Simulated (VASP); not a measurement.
# Mn (I4/mmm) in VASP: single point with PBEsol

Aim: the single point of Mn with PBEsol.

Everything below comes from runs of VASP 6.6.1. Logs are shortened: lines on timing, memory, paths and dates and some standing lists are left out, and cuts for length are marked.

### Step 1. The cell of the first run

The structure is tetragonal, space group I4/mmm (No. 139). Conventional cell: a = 2.475 Å, b = 2.475 Å, c = 3.437 Å, α = 90.00°, β = 90.00°, γ = 90.00°. Within 3.2 Å of Mn (site symmetry 4/mmm) lie 12 Mn at 2.45 to 2.47 Å.

### Step 2. Single point, PBEsol, collinear spin, antiferromagnetic start

The input, INCAR:

```
SYSTEM = Mn
PREC = Accurate
ENCUT = 520
EDIFF = 1E-6
ISMEAR = -1
SIGMA = 0.05
LREAL = .False.
LASPH = .True.
NELM = 150
ALGO = Normal
ISIF = 2
LWAVE = .False.
LCHARG = .False.
ISPIN = 2
MAGMOM = 0.934 -0.934
LORBIT = 11
LMAXMIX = 4
GGA = PS
NBANDS = 24
```

The input, KPOINTS:

```
regular mesh
0
Gamma
  21 21 15
  0 0 0
```

The input, POSCAR:

```
Mn
1.0
    2.4747857979      0.0000000000      0.0000000000
    0.0000000000      2.4747857979      0.0000000000
    0.0000000000      0.0000000000      3.4368221327
Mn
2
Direct
    0.0000000000      0.0000000000      0.0000000000
    0.5000000000      0.5000000000      0.5000000000
```

Potentials or basis: VASP PAW PBE potentials, release 64 (Mn_pv).

Run with:

```bash
$ cat potpaw_PBE.64/Mn_pv/POTCAR > POTCAR
$ mpirun -np 1 vasp_std > vasp.out
```

OUTCAR:

```text
SYSTEM = Mn
   PREC = Accurate
   ENCUT = 520
   EDIFF = 1E-6
   ISMEAR = -1
   LREAL = .False.
   LASPH = .True.
   NELM = 150
   ISIF = 2
   ISPIN = 2
   LORBIT = 11
   GGA = PS

 ion  position               nearest neighbor table
   1  0.000  0.000  0.000-   2 2.45   2 2.45   2 2.45   2 2.45   2 2.45   2 2.45   2 2.45   2 2.45

   2  0.500  0.500  0.500-   1 2.45   1 2.45   1 2.45   1 2.45   1 2.45   1 2.45   1 2.45   1 2.45

  LATTYP: Found a simple tetragonal cell.
 ALAT       =     2.4747857979
 C/A-ratio  =     1.3887351930

  Lattice vectors:

 A1 = (   2.4747857979,   0.0000000000,   0.0000000000)
 A2 = (   0.0000000000,   2.4747857979,   0.0000000000)
 A3 = (   0.0000000000,   0.0000000000,   3.4368221327)

Analysis of symmetry for initial positions (statically):
=====================================================================
 Subroutine PRICEL returns following result:

  LATTYP: Found a body centered tetragonal cell.
 ALAT       =     2.4747857979
 C/A-ratio  =     1.3887351930

  Lattice vectors:

 A1 = (  -1.2373928990,  -1.2373928989,  -1.7184110664)
 A2 = (   1.2373928990,   1.2373928989,  -1.7184110663)
 A3 = (   1.2373928990,  -1.2373928990,   1.7184110663)

   2 primitive cells build up your supercell.

 Routine SETGRP: Setting up the symmetry group for a
 simple tetragonal supercell.

 Subroutine GETGRP returns: Found 16 space group operations
 (whereof 16 operations were pure point group operations)
 out of a pool of 16 trial point group operations.

The static configuration has the point symmetry D_4h.

Analysis of symmetry for dynamics (positions and initial velocities):
=====================================================================
 Subroutine PRICEL returns following result:

  LATTYP: Found a body centered tetragonal cell.
 ALAT       =     2.4747857979
 C/A-ratio  =     1.3887351930

  Lattice vectors:

 A1 = (  -1.2373928990,  -1.2373928989,  -1.7184110664)
 A2 = (   1.2373928990,   1.2373928989,  -1.7184110663)
 A3 = (   1.2373928990,  -1.2373928990,   1.7184110663)

   2 primitive cells build up your supercell.

 Routine SETGRP: Setting up the symmetry group for a
 simple tetragonal supercell.

 Subroutine GETGRP returns: Found 16 space group operations
 (whereof 16 operations were pure point group operations)
 out of a pool of 16 trial point group operations.

The dynamic configuration has the point symmetry D_4h.

Analysis of structural, dynamic, and magnetic symmetry:
=====================================================================
 Subroutine PRICEL returns following result:

  LATTYP: Found a body centered tetragonal cell.
 ALAT       =     2.4747857979
 C/A-ratio  =     1.3887351930

  Lattice vectors:

 A1 = (  -1.2373928990,  -1.2373928989,  -1.7184110664)
 A2 = (   1.2373928990,   1.2373928989,  -1.7184110663)
 A3 = (   1.2373928990,  -1.2373928990,   1.7184110663)

   2 primitive cells build up your supercell.

 Routine SETGRP: Setting up the symmetry group for a
 simple tetragonal supercell.

 Subroutine GETGRP returns: Found 16 space group operations
 (whereof 16 operations were pure point group operations)
 out of a pool of 16 trial point group operations.

The overall configuration has the point symmetry D_4h.

 Subroutine INISYM returns: Found 16 space group operations
 (whereof 16 operations are pure point group operations),
 and found     2 'primitive' translations

----------------------------------------------------------------------------------------

                                     Primitive cell

  volume of cell :      10.5245

  direct lattice vectors                    reciprocal lattice vectors
    -1.237392899 -1.237392899 -1.718411066    -0.000000000 -0.404075375 -0.290966469
     1.237392899  1.237392899 -1.718411066     0.404075375  0.000000000 -0.290966469
     1.237392899 -1.237392899  1.718411066     0.404075375 -0.404075375  0.000000000

  length of vectors
     2.452594334  2.452594334  2.452594334     0.497934127  0.497934127  0.571448876

  position of ions in fractional coordinates (direct lattice)
     0.000000000  0.000000000  0.000000000

  ion indices of the primitive-cell ions
   primitive index   ion index
                 1           1

----------------------------------------------------------------------------------------

 KPOINTS: regular mesh

Automatic generation of k-mesh.
 Grid dimensions read from file:
 generate k-points for:   21   21   15

 Generating k-lattice:

  Cartesian coordinates                     Fractional coordinates (reciprocal lattice)
     0.019241685  0.000000000  0.000000000     0.047619048  0.000000000  0.000000000
     0.000000000  0.019241685  0.000000000     0.000000000  0.047619048  0.000000000
     0.000000000  0.000000000  0.019397765     0.000000000  0.000000000  0.066666667

  Length of vectors
     0.019241685  0.019241685  0.019397765

  Shift w.r.t. Gamma in fractional coordinates (k-lattice)
     0.000000000  0.000000000  0.000000000

 Subroutine IBZKPT returns following result:
 ===========================================

 Found    528 irreducible k-points:

 Following reciprocal coordinates:
            Coordinates               Weight
  0.000000  0.000000  0.000000      1.000000
  0.047619  0.000000  0.000000      4.000000
  0.095238  0.000000  0.000000      4.000000
  0.142857  0.000000  0.000000      4.000000
  0.190476  0.000000  0.000000      4.000000
  0.238095  0.000000  0.000000      4.000000
[... 16 lines left out ...]
  0.142857  0.095238  0.000000      8.000000
  0.190476  0.095238  0.000000      8.000000
 [... further k-points ...]
   k-points           NKPTS =    528   k-points in BZ     NKDIM =    528   number of bands    NBANDS=     24
   number of dos      NEDOS =    301   number of ions     NIONS =      2
   total plane-waves  NPLWV =   9072
   dimension x,y,z NGX =    18 NGY =   18 NGZ =   28
   dimension x,y,z NGXF=    36 NGYF=   36 NGZF=   56
   ions per type =               2
   NGX,Y,Z   is equivalent  to a cutoff of  12.09, 12.09, 13.54 a.u.
   NGXF,Y,Z  is equivalent  to a cutoff of  24.18, 24.18, 27.09 a.u.
 SYSTEM =  Mn
   PREC   = accura    normal or accurate (medium, high low for compatibility)
   ISTART =      0    job   : 0-new  1-cont  2-samecut
   ICHARG =      2    charge: 1-file 2-atom 10-const
   ISPIN  =      2    spin polarized calculation?
   LNONCOLLINEAR =      F non collinear calculations
   LSORBIT =      F    spin-orbit coupling
   LASPH  =      T    aspherical Exc in radial PAW
   ENCUT  =  520.0 eV  38.22 Ry    6.18 a.u.   4.60  4.60  6.39*2*pi/ulx,y,z
   NELM   =    150;   NELMIN=  2; NELMDL= -5     # of ELM steps
   EDIFF  = 0.1E-05   stopping-criterion for ELM
   LREAL  =      F    real-space projection
   EDIFFG = 0.1E-04   stopping-criterion for IOM
   NSW    =      0    number of steps for IOM
   IBRION =     -1    ionic relax: 0-MD 1-quasi-New 2-CG
   NFREE  =      0    steps in history (QN), initial steepest desc. (CG)
   ISIF   =      2    stress and relaxation
   ISYM   =      2    0-nonsym 1-usesym 2-fastsym
   POTIM  = 0.5000    time-step for ionic-motion
   TEBEG  =    0.0;   TEEND  =   0.0 temperature during run
   PSTRESS=    0.0 pullay stress
   NELECT =      26.0000    total number of electrons
   NUPDOWN=      -1.0000    fix difference up-down
   EMIN   =  10.00;   EMAX   =-10.00  energy-range for DOS
   EFERMI =   0.00;   METHOD = LEGACY
   ISMEAR =    -1;   SIGMA  =   0.05  broadening in eV -4-tet -1-fermi 0-gaus
   EFERMI_NEDOS =   21; number of points for ismear=-14 and -15
   IALGO  =     38    algorithm
   IMIX   =      4    mixing-type and parameters
     AMIX     =   0.40;   BMIX     =  1.00
     AMIX_MAG =   1.60;   BMIX_MAG =  1.00
  volume/ion in A,a.u.               =      10.52        71.02
  Fermi-wavevector in a.u.,A,eV,Ry     =   1.756528  3.319357 41.979309  3.085392
  Thomas-Fermi vector in A             =   2.826061
   LORBIT       =     11    0 simple, 1 ext, 2 COOP (PROOUT), +10 PAW based schemes
   GGA     = PS    functional components
   LHFCALC =     F    Hartree Fock is set to
   AEXX    =    0.0000 exact exchange contribution
   IVDW    =     0    specifies the selected vdW correction
   LEPSILON=     F    determine dielectric tensor
   LRPA    =     F    only Hartree local field effects (RPA)
 spin polarized calculation
  energy-cutoff  :      520.00
  volume of cell :       21.05
 maximum number of plane-waves:       592
   NGX =  9   NGY =  9   NGZ = 13

 number of electron      25.9999966 magnetization       0.0000000

 number of electron      25.9999966 magnetization      -0.0000000

 Free energy of the ion-electron system (eV)
  ---------------------------------------------------
  ext. energy  EPLUGINS =         0.00000000
  ---------------------------------------------------
  free energy    TOTEN  =       -19.37096865 eV

  energy without entropy =      -19.34726670  energy(sigma->0) =      -19.35911768

 E-fermi :  10.6069     XC(G=0): -14.3075

 val. band max:       10.6065690084   @ k =   0.4762   0.0000   0.4000
 cond. band min:      10.6096177386   @ k =   0.3333   0.2381   0.2667
 fundamental gap:      0.0030487302
 Fermi energy:        10.6068860473

 spin component 1

 k-point     1 :       0.0000    0.0000    0.0000
  band No.  band energies     occupation
      1     -37.8367      1.00000
      2     -37.4552      1.00000
      3     -37.4552      1.00000
      4     -36.5180      1.00000
      5     -36.3931      1.00000
      6     -36.3931      1.00000
[... 637 lines left out ...]
     23      33.2237      0.00000
     24      35.5301      0.00000

 [... further k-points ...]

 spin component 2

 k-point     1 :       0.0000    0.0000    0.0000
  band No.  band energies     occupation
      1     -37.8367      1.00000
      2     -37.4552      1.00000
      3     -37.4552      1.00000
      4     -36.5180      1.00000
      5     -36.3931      1.00000
      6     -36.3931      1.00000
[... 637 lines left out ...]
     23      33.2237      0.00000
     24      35.5301      0.00000

 [... further k-points ...]
[... 5 lines left out ...]
  --------------------------------------------------------------------------------------
  -------------------------------------------------------------------------------------
  Total        0.0631625      0.0631625      0.0308942      0.0000000     -0.0000000      0.0000000
  in kB        4.8077022      4.8077022      2.3515558      0.0000000     -0.0000000      0.0000000
  external PRESSURE =       3.9889868 kB  Pullay stress =       0.0000000 kB

 VOLUME and BASIS-vectors are now :
 -----------------------------------------------------------------------------
  energy-cutoff  :      520.00
  volume of cell :       21.05
      direct lattice vectors                 reciprocal lattice vectors
     2.474785798  0.000000000  0.000000000     0.404075375  0.000000000  0.000000000
     0.000000000  2.474785798  0.000000000     0.000000000  0.404075375  0.000000000
     0.000000000  0.000000000  3.436822133     0.000000000  0.000000000  0.290966469

 POSITION                                       TOTAL-FORCE (eV/Angst)
 -----------------------------------------------------------------------------------
      0.00000      0.00000      0.00000         0.000000     -0.000000      0.000000
      1.23739      1.23739      1.71841        -0.000000      0.000000      0.000000
 -----------------------------------------------------------------------------------
    total drift:                                0.000000     -0.000000     -0.000000

  FREE ENERGIE OF THE ION-ELECTRON SYSTEM (eV)
  ---------------------------------------------------
  free  energy   TOTEN  =       -19.3709686504 eV

  energy  without entropy=      -19.3472667037  energy(sigma->0) =      -19.35911768

 total charge

# of ion       s       p       d       tot
------------------------------------------
    1        0.440   6.425   5.168  12.033
    2        0.440   6.425   5.168  12.033
--------------------------------------------------
tot          0.880  12.850  10.336  24.066

 magnetization (x)

# of ion       s       p       d       tot
------------------------------------------
    1        0.012   0.017   0.963   0.992
    2       -0.012  -0.017  -0.963  -0.992
--------------------------------------------------
tot          0.000   0.000   0.000   0.000
```

It took 7.7 min on 1 thread of Intel Xeon 8259CL, shared host; peak memory 0.43 GiB.

What came out:

```yaml
Free_energy: -19.3710 eV
Pressure: 0.4 GPa
Band_gap_on_the_k_mesh: zero (filled and empty bands overlap)
Net_moment: 0.00 μB per cell
Site_moments: Mn +0.99, -0.99 μB
Valence_electrons_inside_the_program's_atomic_spheres: Mn 12.03
```

Caveat: the antiferromagnetic order is the one typed at the start, and another may lie lower; the PAW data sets were made with another functional, which shifts forces and pressure a little.
